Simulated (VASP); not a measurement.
# Ti (P6_3/mmc) in VASP: settings compared

Aim: see how the results for Ti move with the level of theory and the settings. Levels: PBEsol+D4, PBEsol-based screened hybrid with 25 % exact exchange. Tasks: relaxation of cell and atoms, single point.

All numbers are computed with VASP 6.6.1; they aren't measurements. Logs are shortened: lines on timing, memory, paths and dates and some standing lists are left out, and cuts for length are marked.

## Step 1: The cell of the first run

Symmetry: P6_3/mmc, No. 194, hexagonal system. The conventional cell has a = 2.950 Å, b = 2.950 Å, c = 4.680 Å, α = 90.00°, β = 90.00°, γ = 120.00°. Within 3.8 Å of Ti (site symmetry -6m2) lie 12 Ti at 2.89 to 2.95 Å.

## Step 2: Relaxation of cell and atoms, PBEsol+D4

Contents of INCAR:

```
SYSTEM = Ti
PREC = Accurate ; ENCUT = 600
EDIFF = 1E-7 ; ISMEAR = -1
SIGMA = 0.05 ; LREAL = .False.
LASPH = .True. ; NELM = 80
ALGO = Normal ; ISIF = 3
LWAVE = .False. ; LCHARG = .False.
GGA = PS ; IVDW = 13
IBRION = 2 ; NSW = 80
EDIFFG = -0.02
```

Contents of KPOINTS:

```
regular mesh
0
Gamma
  10 10 6
  0 0 0
```

Contents of POSCAR:

```
Ti
1.0
    2.9500000000      0.0000000000      0.0000000000
   -1.4750000000      2.5547749412      0.0000000000
    0.0000000000      0.0000000000      4.6800000000
Ti
2
Direct
    0.6666666667      0.3333333333      0.7500000000
    0.3333333333      0.6666666667      0.2500000000
```

Potentials or basis: VASP PAW PBE potentials, release 64 (Ti_sv).

Started as:

```sh
> cat potpaw_PBE.64/Ti_sv/POTCAR > POTCAR
> mpirun -np 1 vasp_std > vasp.out
```

OUTCAR:

```text
SYSTEM = Ti
   PREC = Accurate
   ENCUT = 600
   EDIFF = 1E-7
   ISMEAR = -1
   LREAL = .False.
   LASPH = .True.
   NELM = 80
   ISIF = 3
   GGA = PS
   IVDW = 13
   IBRION = 2
   NSW = 80
   EDIFFG = -0.02

 ion  position               nearest neighbor table
   1  0.667  0.333  0.750-   2 2.89   2 2.89   2 2.89   2 2.89   2 2.89   2 2.89
   2  0.333  0.667  0.250-   1 2.89   1 2.89   1 2.89   1 2.89   1 2.89   1 2.89

  LATTYP: Found a hexagonal cell.
 ALAT       =     2.9500000000
 C/A-ratio  =     1.5864406780

  Lattice vectors:

 A1 = (   2.9500000000,   0.0000000000,   0.0000000000)
 A2 = (  -1.4750000000,   2.5547749412,   0.0000000000)
 A3 = (   0.0000000000,   0.0000000000,   4.6800000000)

Analysis of symmetry for initial positions (statically):
=====================================================================
 Subroutine PRICEL returns:
 Original cell was already a primitive cell.

 Routine SETGRP: Setting up the symmetry group for a
 hexagonal supercell.

 Subroutine GETGRP returns: Found 24 space group operations
 (whereof 12 operations were pure point group operations)
 out of a pool of 24 trial point group operations.

The static configuration has the point symmetry D_3d.
 The point group associated with its full space group is D_6h.

Analysis of symmetry for dynamics (positions and initial velocities):
=====================================================================
 Subroutine PRICEL returns:
 Original cell was already a primitive cell.

 Routine SETGRP: Setting up the symmetry group for a
 hexagonal supercell.

 Subroutine GETGRP returns: Found 24 space group operations
 (whereof 12 operations were pure point group operations)
 out of a pool of 24 trial point group operations.

The dynamic configuration has the point symmetry D_3d.
 The point group associated with its full space group is D_6h.

 Subroutine INISYM returns: Found 24 space group operations
 (whereof 12 operations are pure point group operations),
 and found     1 'primitive' translations

----------------------------------------------------------------------------------------

                                     Primitive cell

  volume of cell :      35.2712

  direct lattice vectors                    reciprocal lattice vectors
     2.950000000  0.000000000  0.000000000     0.338983051  0.195711956  0.000000000
    -1.475000000  2.554774941  0.000000000     0.000000000  0.391423911  0.000000000
     0.000000000  0.000000000  4.680000000     0.000000000  0.000000000  0.213675214

  length of vectors
     2.950000000  2.950000000  4.680000000     0.391423911  0.391423911  0.213675214

  position of ions in fractional coordinates (direct lattice)
     0.666666667  0.333333333  0.750000000
     0.333333333  0.666666667  0.250000000

  ion indices of the primitive-cell ions
   primitive index   ion index
                 1           1
                 2           2

----------------------------------------------------------------------------------------

 KPOINTS: regular mesh

Automatic generation of k-mesh.
 Grid dimensions read from file:
 generate k-points for:   10   10    6

 Generating k-lattice:

  Cartesian coordinates                     Fractional coordinates (reciprocal lattice)
     0.033898305  0.019571196  0.000000000     0.100000000 -0.000000000  0.000000000
     0.000000000  0.039142391  0.000000000     0.000000000  0.100000000  0.000000000
     0.000000000  0.000000000  0.035612536     0.000000000  0.000000000  0.166666667

  Length of vectors
     0.039142391  0.039142391  0.035612536

  Shift w.r.t. Gamma in fractional coordinates (k-lattice)
     0.000000000  0.000000000  0.000000000

 Subroutine IBZKPT returns following result:
 ===========================================

 Found     56 irreducible k-points:

 Following reciprocal coordinates:
            Coordinates               Weight
  0.000000  0.000000  0.000000      1.000000
  0.100000  0.000000  0.000000      6.000000
  0.200000  0.000000  0.000000      6.000000
  0.300000  0.000000  0.000000      6.000000
  0.400000  0.000000  0.000000      6.000000
  0.500000  0.000000  0.000000      3.000000
[... 16 lines left out ...]
  0.300000  0.100000  0.166667     24.000000
  0.400000  0.100000  0.166667     24.000000
 [... further k-points ...]
   k-points           NKPTS =     56   k-points in BZ     NKDIM =     56   number of bands    NBANDS=     16
   number of dos      NEDOS =    301   number of ions     NIONS =      2
   total plane-waves  NPLWV =  23040
   dimension x,y,z NGX =    24 NGY =   24 NGZ =   40
   dimension x,y,z NGXF=    48 NGYF=   48 NGZF=   80
   ions per type =               2
   NGX,Y,Z   is equivalent  to a cutoff of  13.53, 13.53, 14.21 a.u.
   NGXF,Y,Z  is equivalent  to a cutoff of  27.05, 27.05, 28.42 a.u.
 SYSTEM =  Ti
   PREC   = accura    normal or accurate (medium, high low for compatibility)
   ISTART =      0    job   : 0-new  1-cont  2-samecut
   ICHARG =      2    charge: 1-file 2-atom 10-const
   ISPIN  =      1    spin polarized calculation?
   LNONCOLLINEAR =      F non collinear calculations
   LSORBIT =      F    spin-orbit coupling
   LASPH  =      T    aspherical Exc in radial PAW
   ENCUT  =  600.0 eV  44.10 Ry    6.64 a.u.   5.89  5.89  9.35*2*pi/ulx,y,z
   NELM   =     80;   NELMIN=  2; NELMDL= -5     # of ELM steps
   EDIFF  = 0.1E-06   stopping-criterion for ELM
   LREAL  =      F    real-space projection
   EDIFFG = -.2E-01   stopping-criterion for IOM
   NSW    =     80    number of steps for IOM
   IBRION =      2    ionic relax: 0-MD 1-quasi-New 2-CG
   NFREE  =      1    steps in history (QN), initial steepest desc. (CG)
   ISIF   =      3    stress and relaxation
   ISYM   =      2    0-nonsym 1-usesym 2-fastsym
   POTIM  = 0.5000    time-step for ionic-motion
   TEBEG  =    0.0;   TEEND  =   0.0 temperature during run
   PSTRESS=    0.0 pullay stress
   NELECT =      24.0000    total number of electrons
   NUPDOWN=      -1.0000    fix difference up-down
   EMIN   =  10.00;   EMAX   =-10.00  energy-range for DOS
   EFERMI =   0.00;   METHOD = LEGACY
   ISMEAR =    -1;   SIGMA  =   0.05  broadening in eV -4-tet -1-fermi 0-gaus
   EFERMI_NEDOS =   21; number of points for ismear=-14 and -15
   IALGO  =     38    algorithm
   IMIX   =      4    mixing-type and parameters
     AMIX     =   0.40;   BMIX     =  1.00
     AMIX_MAG =   1.60;   BMIX_MAG =  1.00
  volume/ion in A,a.u.               =      17.64       119.01
  Fermi-wavevector in a.u.,A,eV,Ry     =   1.439920  2.721055 28.209912  2.073370
  Thomas-Fermi vector in A             =   2.558722
   LORBIT       =      0    0 simple, 1 ext, 2 COOP (PROOUT), +10 PAW based schemes
   GGA     = PS    functional components
   LHFCALC =     F    Hartree Fock is set to
   AEXX    =    0.0000 exact exchange contribution
   IVDW    =    13    specifies the selected vdW correction
   LEPSILON=     F    determine dielectric tensor
   LRPA    =     F    only Hartree local field effects (RPA)
 conjugate gradient relaxation of ions
 non-spin polarized calculation
  energy-cutoff  :      600.00
  volume of cell :       35.27
 maximum number of plane-waves:      1194
 NGX is ok and might be reduce to    24

--------------------------------------- Ionic step        1  -------------------------------------------

 number of electron      23.9999997 magnetization

 Free energy of the ion-electron system (eV)
  ---------------------------------------------------
  ext. energy  EPLUGINS =         0.00000000
  ---------------------------------------------------
  free energy    TOTEN  =       -16.64890005 eV

  energy without entropy =      -16.62891097  energy(sigma->0) =      -16.63890551

------------------------ aborting loop because EDIFF is reached ----------------------------------------

  DFT-D4 for vdW energy calculation

  Edisp (eV):   -0.23144

  FORCE on cell =-STRESS in cart. coord.  units (eV):
  Direction    XX          YY          ZZ          XY          YZ          ZX
  --------------------------------------------------------------------------------------
  -------------------------------------------------------------------------------------
  Total      -1.48661    -1.48661    -1.59923     0.00000     0.00000    -0.00000
  in kB     -67.52830   -67.52830   -72.64439     0.00000     0.00000    -0.00000
  external pressure =      -69.23 kB  Pullay stress =        0.00 kB
[... 221 lines left out ...]
  energy  without entropy=      -16.9119546937  energy(sigma->0) =      -16.92148730

--------------------------------------- Ionic step        7  -------------------------------------------

 number of electron      24.0000001 magnetization

 Free energy of the ion-electron system (eV)
  ---------------------------------------------------
  ext. energy  EPLUGINS =         0.00000000
  ---------------------------------------------------
  free energy    TOTEN  =       -16.68461252 eV

  energy without entropy =      -16.66568563  energy(sigma->0) =      -16.67514908

 E-fermi :   8.7387     XC(G=0): -11.8761

 val. band max:        8.7241365433   @ k =   0.3000   0.2000   0.5000
 cond. band min:       8.7700055483   @ k =   0.3000   0.2000   0.3333
 fundamental gap:      0.0458690051
 Fermi energy:         8.7387217156

 k-point     1 :       0.0000    0.0000    0.0000
  band No.  band energies     occupation
      1     -47.7993      2.00000
      2     -47.6258      2.00000
      3     -24.5591      2.00000
      4     -23.7965      2.00000
      5     -23.7965      2.00000
      6     -23.7083      2.00000
[... 8 lines left out ...]
     15      10.0884      0.00000
     16      10.0884      0.00000
[... 420 lines left out ...]
  band No.  band energies     occupation
      1     -47.6493      2.00000
      2     -47.6002      2.00000
      3     -24.3802      2.00000
      4     -24.2423      2.00000
      5     -24.1145      2.00000
      6     -23.9707      2.00000
[... 8 lines left out ...]
     15       9.9890      0.00000
     16      12.0013      0.00000

 [... further k-points ...]

------------------------ aborting loop because EDIFF is reached ----------------------------------------

  DFT-D4 for vdW energy calculation

  Edisp (eV):   -0.24644

  FORCE on cell =-STRESS in cart. coord.  units (eV):
  Direction    XX          YY          ZZ          XY          YZ          ZX
  --------------------------------------------------------------------------------------
  -------------------------------------------------------------------------------------
  Total       0.00496     0.00496    -0.00004     0.00000    -0.00000     0.00000
  in kB       0.24051     0.24051    -0.00196     0.00000    -0.00000     0.00000
  external pressure =        0.16 kB  Pullay stress =        0.00 kB
[... 17 lines left out ...]
  FREE ENERGIE OF THE ION-ELECTRON SYSTEM (eV)
  ---------------------------------------------------
  free  energy   TOTEN  =       -16.9310571389 eV

  energy  without entropy=      -16.9121302469  energy(sigma->0) =      -16.92159369

 reached required accuracy - stopping structural energy minimisation
```

Wall time 2.3 min (1 thread of Intel Xeon Platinum 8259CL at 2.50GHz (Skylake/Cascade Lake), shared host); peak memory 0.19 GiB.

What came out:

```
Free energy                           : -16.9311 eV
Relaxed volume                        : 16.52 Å³/atom
Relaxed cell                          : a = 2.892 Å, b = 2.892 Å, c = 4.562 Å, α = 90.00°, β = 90.00°, γ = 120.00°
Space group after relaxing (to 0.1 Å) : P6_3/mmc (No. 194)
Energy gained by relaxing             : 25.4 meV/atom
Ionic steps                           : 7
Pressure after relaxing               : 0.0 GPa
Band gap on the k mesh                : zero (bands 12 and 13 overlap by 0.99 eV)
Dispersion energy per atom            : -0.123 eV
```

Step by step:
```tsv
step	energy change (eV)	largest force (eV/Å)	pressure (GPa)	volume (Å³)
1	0.0000	0.0000	-6.92	35.27
2	-0.0227	0.0000	6.08	31.52
3	-0.0506	0.0000	-0.03	33.05
4	-0.0506	0.0000	0.12	33.01
5	-0.0507	0.0000	-0.08	33.07
6	-0.0507	0.0000	-0.12	33.08
7	-0.0507	0.0000	0.02	33.04
```

Final structure:
```
Ti
1.0
     2.89211    0.00000    0.00000
    -1.44606    2.50464    0.00000
     0.00000    0.00000    4.56151
Ti
2
Direct
  0.66667 0.33333 0.75000
  0.33333 0.66667 0.25000
```

Caveat: the PAW data sets were made with another functional, which shifts forces and pressure a little.

## Step 3: Single point, PBEsol-based screened hybrid with 25 % exact exchange

This run uses another cell than the first one, of 16.65 Å³/atom.

Contents of POSCAR:

```
Ti
1.0
    2.9283755586      0.0000000000      0.0000000000
   -1.4641877793      2.5360476255      0.0000000000
    0.0000000000      0.0000000000      4.4828758224
Ti
2
Direct
    0.6666666667      0.3333333333      0.7500000000
    0.3333333333      0.6666666667      0.2500000000
```

Contents of INCAR.step1:

```
ALGO = Normal
EDIFF = 1E-5
ENCUT = 520
GGA = PE
ISIF = 2
ISMEAR = -1
LASPH = True
LCHARG = False
LREAL = False
LWAVE = True
NBANDS = 19
NELM = 80
PREC = Accurate
SIGMA = 0.05
```

Contents of INCAR.step2:

```
AEXX = 0.25
ALGO = Normal
EDIFF = 1E-7
ENCUT = 520
GGA = PS
HFSCREEN = 0.207
ISIF = 2
ISMEAR = -1
ISTART = 1
LASPH = True
LCHARG = False
LHFCALC = True
LREAL = False
LWAVE = False
NBANDS = 19
NELM = 80
PREC = Accurate
PRECFOCK = Normal
SIGMA = 0.05
```

Contents of KPOINTS:

```
k-points
0
Gamma
  5 5 3
```

Potentials or basis: VASP PAW PBE potentials, release 64 (Ti_sv).

Started as:

```sh
> cat potpaw_PBE.64/Ti_sv/POTCAR > POTCAR
> cp INCAR.step1 INCAR
> mpirun -np 1 vasp_std > vasp.out
> cp INCAR.step2 INCAR
> mpirun -np 1 vasp_std > vasp.out
```

It took 45 min on 1 thread of Intel Xeon 8259CL, shared host; peak memory 0.26 GiB.

Results (log left out):

```
Free energy            : -19.6368 eV
Pressure               : -0.6 GPa
Band gap on the k mesh : zero (bands 12 and 13 overlap by 1.00 eV)
```

Levels at points of the mesh, in eV from the Fermi level:
| k point | band 8 | band 9 | band 10 | band 11 | band 12 | band 13 | band 14 | band 15 | band 16 | band 17 |
| --- | --- | --- | --- | --- | --- | --- | --- | --- | --- | --- |
| (0.00, 0.00, 0.00) | -35.83 | -7.72 | -3.51 | 0.85 | 1.00 | 1.00 | 1.62 | 1.85 | 1.85 | 2.18 |

Caveat: the k points lie up to 0.50 Å⁻¹ apart, too coarse for converged energies and pressures of a metal; the PAW data sets were made with another functional, which shifts forces and pressure a little.

The gap in the log of VASP goes by the Fermi energy; the results here count the filled bands.